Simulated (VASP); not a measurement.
# HfB2 (P6/mmm) in VASP: notebook

The runs below take HfB2 through single point, relaxation of cell and atoms, with PBE.

Program: VASP 6.6.1. These are calculated values, not measurements. Logs are shortened: lines on timing, memory, paths and dates and some standing lists are left out, and cuts for length are marked.

### 1 The cell of the first run

It takes space group P6/mmm (No. 191, hexagonal). The conventional cell has a = 3.146 Å, b = 3.146 Å, c = 3.485 Å, α = 90.00°, β = 90.00°, γ = 120.00°. Within 3.3 Å of Hf (site symmetry 6/mmm) lie 12 B at 2.52 Å and 6 Hf at 3.15 Å. Within 2.4 Å of B (site symmetry -6m2) lie 3 B at 1.82 Å.

### 2 Single point, PBE

File INCAR:

```
PREC = Accurate
ENCUT = 520
EDIFF = 1E-6
ISMEAR = 0
SIGMA = 0.1
LREAL = F
LASPH = T
NELM = 60
ALGO = Normal
ISIF = 2
LWAVE = F
LCHARG = F
GGA = PE
NBANDS = 15
```

File KPOINTS:

```
regular mesh
0
Gamma
  18 18 14
```

File POSCAR:

```
HfB2
1.0
    3.1459859042     -0.0000000029      0.0000000000
   -1.5729929496      2.7245037144      0.0000000000
    0.0000000000      0.0000000000      3.4850911159
Hf B
1 2
Direct
    0.0000000000      0.0000000000      0.0000000000
    0.3333333333      0.6666666667      0.5000000000
    0.6666666667      0.3333333333      0.5000000000
```

Potentials or basis: VASP PAW PBE potentials, release 64 (Hf_pv, B).

Run with:

```sh
$ cat potpaw_PBE.64/Hf_pv/POTCAR potpaw_PBE.64/B/POTCAR > POTCAR
$ mpirun -np 1 vasp_std > vasp.out
```

OUTCAR:

```text
PREC = Accurate
   ENCUT = 520
   EDIFF = 1E-6
   ISMEAR = 0
   LREAL = F
   LASPH = T
   NELM = 60
   ISIF = 2
   GGA = PE

 ion  position               nearest neighbor table
   1  0.000  0.000  0.000-   2 2.52   3 2.52   2 2.52   3 2.52   2 2.52   2 2.52   3 2.52   3 2.52
                             3 2.52   3 2.52   2 2.52   2 2.52
   2  0.333  0.667  0.500-   3 1.82   3 1.82   3 1.82   1 2.52   1 2.52   1 2.52   1 2.52   1 2.52
                             1 2.52
   3  0.667  0.333  0.500-   2 1.82   2 1.82   2 1.82   1 2.52   1 2.52   1 2.52   1 2.52   1 2.52
                             1 2.52

  LATTYP: Found a hexagonal cell.
 ALAT       =     3.1459859042
 C/A-ratio  =     1.1077898064

  Lattice vectors:

 A1 = (   3.1459859042,  -0.0000000029,   0.0000000000)
 A2 = (  -1.5729929496,   2.7245037144,   0.0000000000)
 A3 = (   0.0000000000,   0.0000000000,   3.4850911159)

Analysis of symmetry for initial positions (statically):
=====================================================================
 Subroutine PRICEL returns:
 Original cell was already a primitive cell.

 Routine SETGRP: Setting up the symmetry group for a
 hexagonal supercell.

 Subroutine GETGRP returns: Found 24 space group operations
 (whereof 24 operations were pure point group operations)
 out of a pool of 24 trial point group operations.

The static configuration has the point symmetry D_6h.

Analysis of symmetry for dynamics (positions and initial velocities):
=====================================================================
 Subroutine PRICEL returns:
 Original cell was already a primitive cell.

 Routine SETGRP: Setting up the symmetry group for a
 hexagonal supercell.

 Subroutine GETGRP returns: Found 24 space group operations
 (whereof 24 operations were pure point group operations)
 out of a pool of 24 trial point group operations.

The dynamic configuration has the point symmetry D_6h.

 Subroutine INISYM returns: Found 24 space group operations
 (whereof 24 operations are pure point group operations),
 and found     1 'primitive' translations

----------------------------------------------------------------------------------------

                                     Primitive cell

  volume of cell :      29.8716

  direct lattice vectors                    reciprocal lattice vectors
     3.145985904 -0.000000003  0.000000000     0.317865379  0.183519662  0.000000000
    -1.572992950  2.724503714  0.000000000     0.000000000  0.367039324  0.000000000
     0.000000000  0.000000000  3.485091116     0.000000000  0.000000000  0.286936544

  length of vectors
[... 100 lines left out ...]
   EFERMI_NEDOS =   21; number of points for ismear=-14 and -15
   IALGO  =     38    algorithm
   IMIX   =      4    mixing-type and parameters
     AMIX     =   0.40;   BMIX     =  1.00
     AMIX_MAG =   1.60;   BMIX_MAG =  1.00
  volume/ion in A,a.u.               =       9.96        67.19
  Fermi-wavevector in a.u.,A,eV,Ry     =   1.329522  2.512431 24.050034  1.767628
  Thomas-Fermi vector in A             =   2.458678
   LORBIT       =      0    0 simple, 1 ext, 2 COOP (PROOUT), +10 PAW based schemes
   GGA     = PE    functional components
   LHFCALC =     F    Hartree Fock is set to
   AEXX    =    0.0000 exact exchange contribution
   IVDW    =     0    specifies the selected vdW correction
   LEPSILON=     F    determine dielectric tensor
   LRPA    =     F    only Hartree local field effects (RPA)
 non-spin polarized calculation
 Gauss-broadening in eV      SIGMA  =   0.10
  energy-cutoff  :      520.00
  volume of cell :       29.87
 maximum number of plane-waves:       820
 NGX is ok and might be reduce to    24

 number of electron      15.9999997 magnetization

 Free energy of the ion-electron system (eV)
  ---------------------------------------------------
  ext. energy  EPLUGINS =         0.00000000
  ---------------------------------------------------
  free energy    TOTEN  =       -26.40054295 eV

  energy without entropy =      -26.39879700  energy(sigma->0) =      -26.39966997

 E-fermi :   7.7276     XC(G=0): -12.5721

 val. band max:        7.7160912068   @ k =   0.2222   0.1667   0.1429
 cond. band min:       7.7421717375   @ k =   0.1667   0.1667   0.2143
 fundamental gap:      0.0260805307
 Fermi energy:         7.7276212060

 k-point     1 :       0.0000    0.0000    0.0000
  band No.  band energies     occupation
      1     -23.0206      2.00000
      2     -22.5288      2.00000
      3     -22.5288      2.00000
      4      -6.0956      2.00000
      5       4.6420      2.00000
      6       4.7386      2.00000
      7       4.7386      2.00000
      8       4.8490      2.00000
      9      11.6292      0.00000
     10      11.6292      0.00000
     11      12.2662      0.00000
     12      12.2662      0.00000
     13      12.5760      0.00000
     14      12.5930      0.00000
[... 401 lines left out ...]
      2     -22.8906      2.00000
      3     -22.7526      2.00000
      4      -2.4422      2.00000
      5      -0.7709      2.00000
      6       2.9187      2.00000
      7       3.7073      2.00000
      8       6.1006      2.00000
      9       8.0398      0.00001
     10      11.2197      0.00000
     11      12.4797      0.00000
     12      13.3149      0.00000
     13      14.7109      0.00000
     14      16.3491      0.00000
     15      18.0725      0.00000

 [... further k-points ...]

------------------------ aborting loop because EDIFF is reached ----------------------------------------

  FORCE on cell =-STRESS in cart. coord.  units (eV):
  Direction    XX          YY          ZZ          XY          YZ          ZX
  --------------------------------------------------------------------------------------
  -------------------------------------------------------------------------------------
  Total       -0.0854828     -0.0854828     -0.0349822      0.0000000      0.0000000     -0.0000000
  in kB       -4.5849138     -4.5849138     -1.8762878      0.0000000      0.0000000     -0.0000000
  external PRESSURE =      -3.6820385 kB  Pullay stress =       0.0000000 kB

 VOLUME and BASIS-vectors are now :
 -----------------------------------------------------------------------------
  energy-cutoff  :      520.00
  volume of cell :       29.87
      direct lattice vectors                 reciprocal lattice vectors
     3.145985904 -0.000000003  0.000000000     0.317865379  0.183519662  0.000000000
    -1.572992950  2.724503714  0.000000000     0.000000000  0.367039324  0.000000000
     0.000000000  0.000000000  3.485091116     0.000000000  0.000000000  0.286936544

 POSITION                                       TOTAL-FORCE (eV/Angst)
 -----------------------------------------------------------------------------------
      0.00000      0.00000      0.00000         0.000000      0.000000      0.000000
      0.00000      1.81634      1.74255        -0.000000      0.000000      0.000000
      1.57299      0.90817      1.74255         0.000000     -0.000000      0.000000
 -----------------------------------------------------------------------------------
    total drift:                               -0.000000      0.000000      0.000000

  FREE ENERGIE OF THE ION-ELECTRON SYSTEM (eV)
  ---------------------------------------------------
  free  energy   TOTEN  =       -26.4005429496 eV

  energy  without entropy=      -26.3987969970  energy(sigma->0) =      -26.39966997
```

OSZICAR:

```text
N       E                     dE             d eps       ncg     rms          rms(c)
DAV:   1     0.281018583475E+02    0.28102E+02   -0.79837E+03  8880   0.101E+03
DAV:   2    -0.272702100641E+02   -0.55372E+02   -0.51902E+02 11817   0.220E+02
DAV:   3    -0.287639489676E+02   -0.14937E+01   -0.14871E+01 11666   0.265E+01
DAV:   4    -0.287701856138E+02   -0.62366E-02   -0.62340E-02 10420   0.209E+00
DAV:   5    -0.287702240494E+02   -0.38436E-04   -0.38434E-04 11575   0.144E-01    0.520E+01
DAV:   6    -0.265139606641E+02    0.22563E+01   -0.27637E+00 10714   0.120E+01    0.382E+01
DAV:   7    -0.264645126617E+02    0.49448E-01   -0.93311E-01 11372   0.702E+00    0.117E+01
DAV:   8    -0.264049007776E+02    0.59612E-01   -0.22858E-01 10469   0.361E+00    0.162E+00
DAV:   9    -0.264006999720E+02    0.42008E-02   -0.18631E-02 10385   0.110E+00    0.373E-01
DAV:  10    -0.264005381303E+02    0.16184E-03   -0.74320E-04 11162   0.224E-01    0.260E-01
DAV:  11    -0.264005457413E+02   -0.76110E-05   -0.54242E-05 11064   0.553E-02    0.118E-01
DAV:  12    -0.264005428639E+02    0.28774E-05   -0.36686E-06 10441   0.142E-02    0.114E-02
DAV:  13    -0.264005429496E+02   -0.85741E-07   -0.21881E-07  5105   0.390E-03
   1 F= -.26400543E+02 E0= -.26399670E+02  d E =-.174595E-02
```

stdout:

```text
POSCAR found type information on POSCAR HfB
 POSCAR found :  2 types and       3 ions
 scaLAPACK will be used
 LDA part: xc-table for (Slater+PW92), standard interpolation
 POSCAR, INCAR and KPOINTS ok, starting setup
 FFT: planning ... GRIDC
 FFT: planning ... GRID_SOFT
 FFT: planning ... GRID
 WAVECAR not read
 entering main loop
```

Run time: 81 s. Hardware: 1 thread of Intel Xeon Platinum 8488C (Sapphire Rapids), shared host; peak memory 0.25 GiB.

Results:

```
Free energy            : -26.4005 eV
Pressure               : -0.4 GPa
Band gap on the k mesh : zero (bands 8 and 9 overlap by 1.24 eV)
```

Stress tensor (GPa, compression positive):
```
-0.46  0.00  0.00
 0.00 -0.46  0.00
 0.00  0.00 -0.19
```

Levels at points of the mesh, in eV from the Fermi level:
```
           k point  band 4  band 5  band 6  band 7  band 8  band 9  band 10  band 11  band 12  band 13
(0.00, 0.00, 0.00)  -13.82   -3.09   -2.99   -2.99   -2.88    3.90     3.90     4.54     4.54     4.85
(0.50, 0.00, 0.00)   -9.85   -9.15   -4.21   -3.53   -2.95    2.00     2.61     5.44     5.59     6.17
(0.00, 0.00, 0.50)  -11.44   -8.44   -1.30   -1.30    0.21    0.21     0.90     0.90     2.13     4.96
(0.50, 0.00, 0.50)  -10.42   -7.60   -5.05   -4.79   -2.78    3.87     4.03     6.12     7.05     7.21
```

Caveat: spin-orbit coupling is left out, which moves the levels of the heavy elements.

### 3 Relaxation of cell and atoms, PBE

This run uses another cell than the first one, of 9.90 Å³/atom.

File INCAR:

```
ALGO     = Normal         # electronic algorithm
EDIFF    = 1E-7           # SCF threshold, eV
EDIFFG   = -0.01          # ionic threshold
ENCUT    = 600            # plane-wave cutoff, eV
GGA      = PE             # functional
IBRION   = 2              # ionic algorithm
ISIF     = 3              # what is computed and relaxed
ISMEAR   = 0              # smearing method
LASPH    = True           # aspherical terms in the spheres
LCHARG   = False          # write CHGCAR
LREAL    = False          # projectors in reciprocal space
LWAVE    = False          # write WAVECAR
NELM     = 100            # most SCF steps
NSW      = 100            # ionic steps
PREC     = Accurate       # precision mode
SIGMA    = 0.1            # smearing width, eV
```

File KPOINTS:

```
k-points
0
Gamma
  18 18 14
```

File POSCAR:

```
HfB2
1.0
    3.1400000900      0.0000000000      0.0000000000
   -1.5700000400      2.7193198400      0.0000000000
    0.0000000000      0.0000000000      3.4800000200
Hf B
1 2
Direct
    0.0000000000      0.0000000000      0.0000000000
    0.3333333300      0.6666666700      0.5000000000
    0.6666666700      0.3333333300      0.5000000000
```

Potentials or basis: VASP PAW PBE potentials, release 64 (Hf_pv, B).

Run with:

```sh
$ cat potpaw_PBE.64/Hf_pv/POTCAR potpaw_PBE.64/B/POTCAR > POTCAR
$ mpirun -np 1 vasp_std > vasp.out
```

Wall time 5.8 min (1 thread of Intel Xeon Platinum 8488C (Sapphire Rapids), shared host); peak memory 0.28 GiB.

Results (log left out):

```
Free energy                           : -26.4026 eV
Relaxed volume                        : 9.94 Å³/atom
Relaxed cell                          : a = 3.144 Å, b = 3.144 Å, c = 3.484 Å, α = 90.00°, β = 90.00°, γ = 120.00°
Space group after relaxing (to 0.1 Å) : P6/mmm (No. 191)
Energy gained by relaxing             : 0.1 meV/atom
Ionic steps                           : 3
Pressure after relaxing               : 0.0 GPa
Band gap on the k mesh                : zero (bands 8 and 9 overlap by 1.24 eV)
```

Stress tensor (GPa, compression positive):
```
-0.02  0.00  0.00
 0.00 -0.02  0.00
 0.00  0.00  0.07
```

The path:
| step | energy change (eV) | largest force (eV/Å) | pressure (GPa) | volume (Å³) |
| --- | --- | --- | --- | --- |
| 1 | 0.0000 | 0.0000 | 0.97 | 29.71 |
| 2 | 0.0002 | 0.0000 | -1.22 | 29.97 |
| 3 | -0.0003 | 0.0000 | 0.01 | 29.83 |

Final structure:
```xyz
3
Lattice="3.1440 0.0000 0.0000 -1.5720 2.7228 0.0000 0.0000 0.0000 3.4842" Properties=species:S:1:pos:R:3 pbc="T T T"
Hf    0.0000    0.0000    0.0000
B     0.0000    1.8152    1.7421
B     1.5720    0.9076    1.7421
```

Levels at points of the mesh, in eV from the Fermi level:
```tsv
k point	band 5	band 6	band 7	band 8	band 9	band 10	band 11	band 12
(0.00, 0.00, 0.00)	-3.09	-2.99	-2.99	-2.88	3.91	3.91	4.54	4.54
(0.50, 0.00, 0.00)	-9.15	-4.21	-3.53	-2.95	2.00	2.62	5.45	5.60
(0.00, 0.00, 0.50)	-8.45	-1.30	-1.30	0.22	0.22	0.90	0.90	2.12
(0.50, 0.00, 0.50)	-7.61	-5.05	-4.79	-2.78	3.88	4.04	6.13	7.06
```

Caveat: spin-orbit coupling is left out, which moves the levels of the heavy elements. Zero-point motion and thermal expansion aren't in these numbers.

The gap in the log of VASP goes by the Fermi energy; the results here count the filled bands.